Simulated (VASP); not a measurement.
# TaSe2 (r.ap) in VASP: single point with PBEsol

Aim: the single point of TaSe2 (r.ap) with PBEsol.

Program: VASP 6.6.1. These are calculated values, not measurements. Logs are shortened: lines on timing, memory, paths and dates and some standing lists are left out, and cuts for length are marked.

### Step 1. The cell of the first run

The cell holds a slab with vacuum, 3 atoms: a = 3.382 Å, b = 3.382 Å, c = 25.020 Å, α = 90.00°, β = 90.00°, γ = 120.00°.

### Step 2. Single point, PBEsol

Contents of INCAR:

```
SYSTEM = TaSe2
PREC = Accurate
ENCUT = 400
EDIFF = 1E-6
ISMEAR = 0
SIGMA = 0.04
LREAL = .FALSE.
LASPH = .TRUE.
NELM = 120
ALGO = Normal
ISIF = 2
LWAVE = .FALSE.
LCHARG = .TRUE.
LDIPOL = .TRUE.
IDIPOL = 3
DIPOL = 0.5 0.5 0.372
GGA = PS
LELF = .TRUE.
LVHAR = .TRUE.
LVACPOTAV = .TRUE.
NBANDS = 18
GGA_COMPAT = .FALSE.
NELMDL = -8
```

Contents of KPOINTS:

```
Automatic mesh
0
G
  12 12 1
  0 0 0
```

Contents of POSCAR:

```
TaSe2
1.0
    3.3818115583      0.0000000000      0.0000000000
   -1.6909057792      2.9287347203      0.0000000000
    0.0000000000      0.0000000000     25.0200000000
Se Ta
2 1
Direct
    0.6666666667      0.3333333333      0.3048355368
    0.6666666667      0.3333333333      0.4389812274
    0.3333333333      0.6666666667      0.3720941520
```

Potentials or basis: VASP PAW PBE potentials, release 64 (Se, Ta_pv).

Run with:

```console
> cat potpaw_PBE.64/Se/POTCAR potpaw_PBE.64/Ta_pv/POTCAR > POTCAR
> mpirun -np 1 vasp_std > vasp.out
```

OUTCAR:

```text
SYSTEM = TaSe2
   PREC = Accurate
   ENCUT = 400
   EDIFF = 1E-6
   ISMEAR = 0
   LREAL = .FALSE.
   LASPH = .TRUE.
   NELM = 120
   ISIF = 2
   GGA = PS
   NELMDL = -8

 ion  position               nearest neighbor table
   1  0.667  0.333  0.305-   3 2.58   3 2.58   3 2.58
   2  0.667  0.333  0.439-   3 2.57   3 2.57   3 2.57
   3  0.333  0.667  0.372-   2 2.57   2 2.57   2 2.57   1 2.58   1 2.58   1 2.58

  LATTYP: Found a hexagonal cell.
 ALAT       =     3.3818115583
 C/A-ratio  =     7.3984015870

  Lattice vectors:

 A1 = (   3.3818115583,   0.0000000000,   0.0000000000)
 A2 = (  -1.6909057792,   2.9287347203,   0.0000000000)
 A3 = (   0.0000000000,   0.0000000000,  25.0200000000)

Analysis of symmetry for initial positions (statically):
=====================================================================
 Subroutine PRICEL returns:
 Original cell was already a primitive cell.

 Routine SETGRP: Setting up the symmetry group for a
 hexagonal supercell.

 Subroutine GETGRP returns: Found  6 space group operations
 (whereof  6 operations were pure point group operations)
 out of a pool of 24 trial point group operations.

The static configuration has the point symmetry C_3v.

Analysis of symmetry for dynamics (positions and initial velocities):
=====================================================================
 Subroutine PRICEL returns:
 Original cell was already a primitive cell.

 Routine SETGRP: Setting up the symmetry group for a
 hexagonal supercell.

 Subroutine GETGRP returns: Found  6 space group operations
 (whereof  6 operations were pure point group operations)
 out of a pool of 24 trial point group operations.

The dynamic configuration has the point symmetry C_3v.

 Subroutine INISYM returns: Found  6 space group operations
 (whereof  6 operations are pure point group operations),
 and found     1 'primitive' translations

----------------------------------------------------------------------------------------

                                     Primitive cell

  volume of cell :     247.8088

  direct lattice vectors                    reciprocal lattice vectors
     3.381811558  0.000000000  0.000000000     0.295699504  0.170722188  0.000000000
    -1.690905779  2.928734720  0.000000000     0.000000000  0.341444376  0.000000000
     0.000000000  0.000000000 25.020000000     0.000000000  0.000000000  0.039968026

  length of vectors
[... 83 lines left out ...]
   NFREE  =      0    steps in history (QN), initial steepest desc. (CG)
   ISIF   =      2    stress and relaxation
   ISYM   =      2    0-nonsym 1-usesym 2-fastsym
   POTIM  = 0.5000    time-step for ionic-motion
   TEBEG  =    0.0;   TEEND  =   0.0 temperature during run
   PSTRESS=    0.0 pullay stress
   NELECT =      23.0000    total number of electrons
   NUPDOWN=      -1.0000    fix difference up-down
   EMIN   =  10.00;   EMAX   =-10.00  energy-range for DOS
   EFERMI =   0.00;   METHOD = LEGACY
   ISMEAR =     0;   SIGMA  =   0.04  broadening in eV -4-tet -1-fermi 0-gaus
   EFERMI_NEDOS =   21; number of points for ismear=-14 and -15
   IALGO  =     38    algorithm
   IMIX   =      4    mixing-type and parameters
     AMIX     =   0.40;   BMIX     =  1.00
     AMIX_MAG =   1.60;   BMIX_MAG =  1.00
  volume/ion in A,a.u.               =      82.60       557.43
  Fermi-wavevector in a.u.,A,eV,Ry     =   0.741217  1.400696  7.475071  0.549402
  Thomas-Fermi vector in A             =   1.835805
   LORBIT       =      0    0 simple, 1 ext, 2 COOP (PROOUT), +10 PAW based schemes
   GGA     = PS    functional components
   LHFCALC =     F    Hartree Fock is set to
   AEXX    =    0.0000 exact exchange contribution
   IVDW    =     0    specifies the selected vdW correction
   LEPSILON=     F    determine dielectric tensor
   LRPA    =     F    only Hartree local field effects (RPA)
 non-spin polarized calculation
 Gauss-broadening in eV      SIGMA  =   0.04
  energy-cutoff  :      400.00
  volume of cell :      247.81
 maximum number of plane-waves:      4571
 NGX is ok and might be reduce to    24
   NGX = 11   NGY = 11   NGZ = 81

 dipolmoment           0.000000      0.000000      0.000353 electrons x Angstroem

 number of electron      23.0000001 magnetization

 dipolmoment           0.000000      0.000000     -0.000906 electrons x Angstroem

 Free energy of the ion-electron system (eV)
  ---------------------------------------------------
  ext. energy  EPLUGINS =         0.00000000
  ---------------------------------------------------
  free energy    TOTEN  =       -22.66648787 eV

  energy without entropy =      -22.66467246  energy(sigma->0) =      -22.66558016

 E-fermi :  -2.9476     XC(G=0):  -3.1227

 val. band max:       -2.9712283482   @ k =   0.2500   0.1667   0.0000
 cond. band min:      -2.8509449830   @ k =   0.1667   0.0833   0.0000
 fundamental gap:      0.1202833653
 Fermi energy:        -2.9476354237

 k-point     1 :       0.0000    0.0000    0.0000
  band No.  band energies     occupation
      1     -37.3614      2.00000
      2     -37.2483      2.00000
      3     -37.2483      2.00000
      4     -17.1515      2.00000
      5     -15.8917      2.00000
      6      -8.5726      2.00000
[... 376 lines left out ...]
      5     -14.9895      2.00000
      6      -7.7124      2.00000
[... 10 lines left out ...]
     17       3.3423      0.00000
     18       3.9194      0.00000

------------------------ aborting loop because EDIFF is reached ----------------------------------------

  FORCE on cell =-STRESS in cart. coord.  units (eV):
  Direction    XX          YY          ZZ          XY          YZ          ZX
  --------------------------------------------------------------------------------------
  -------------------------------------------------------------------------------------
  Total        1.2045366      1.2045366      0.1970145     -0.0000000     -0.0000000      0.0000000
  in kB        7.7877829      7.7877829      1.2737727     -0.0000000     -0.0000000      0.0000000
  external PRESSURE =       5.6164462 kB  Pullay stress =       0.0000000 kB

 VOLUME and BASIS-vectors are now :
 -----------------------------------------------------------------------------
  energy-cutoff  :      400.00
  volume of cell :      247.81
      direct lattice vectors                 reciprocal lattice vectors
     3.381811558  0.000000000  0.000000000     0.295699504  0.170722188  0.000000000
    -1.690905779  2.928734720  0.000000000     0.000000000  0.341444376  0.000000000
     0.000000000  0.000000000 25.020000000     0.000000000  0.000000000  0.039968026

 POSITION                                       TOTAL-FORCE (eV/Angst)
 -----------------------------------------------------------------------------------
      1.69091      0.97624      7.62699        -0.000000      0.000000     -0.016063
      1.69091      0.97624     10.98331        -0.000000      0.000000      0.117703
     -0.00000      1.95249      9.30980         0.000000     -0.000000     -0.101641
 -----------------------------------------------------------------------------------
    total drift:                                0.000000     -0.000000      0.000052

  FREE ENERGIE OF THE ION-ELECTRON SYSTEM (eV)
  ---------------------------------------------------
  free  energy   TOTEN  =       -22.6664878736 eV

  energy  without entropy=      -22.6646724552  energy(sigma->0) =      -22.66558016

 vacuum level on the upper side and lower side of the slab         2.459         2.476
```

OSZICAR:

```text
N       E                     dE             d eps       ncg     rms          rms(c)
DAV:   1     0.115637854547E+03    0.11564E+03   -0.90230E+03   844   0.753E+02
DAV:   2    -0.123215343271E+02   -0.12796E+03   -0.12630E+03   918   0.178E+02
DAV:   3    -0.235998882689E+02   -0.11278E+02   -0.11176E+02   996   0.527E+01
[... 17 lines left out ...]
DAV:  21    -0.226664487660E+02   -0.31451E-04   -0.67112E-07   764   0.276E-03    0.115E-03
DAV:  22    -0.226664759609E+02   -0.27195E-04   -0.96889E-07   690   0.286E-03    0.373E-04
DAV:  23    -0.226664840803E+02   -0.81194E-05   -0.24677E-07   742   0.146E-03    0.347E-04
DAV:  24    -0.226664869824E+02   -0.29021E-05   -0.75132E-08   700   0.681E-04    0.125E-04
DAV:  25    -0.226664878736E+02   -0.89118E-06   -0.24737E-08   646   0.406E-04
   1 F= -.22666488E+02 E0= -.22665580E+02  d E =-.181542E-02
```

Run time: 66 s. Hardware: 1 thread of Intel Xeon Platinum 8488C (Sapphire Rapids), shared host; peak memory 0.32 GiB.

Results:

| Property | Result |
| --- | --- |
| Free energy | -22.6665 eV |
| Largest force | 0.118 eV/Å |

Forces on the atoms (eV/Å):
```
Se   0.000  0.000 -0.016
Se   0.000  0.000  0.118
Ta   0.000  0.000 -0.102
```

Caveat: the PAW data sets were made with another functional, which shifts forces and pressure a little; spin-orbit coupling is left out, which moves the levels of the heavy elements.
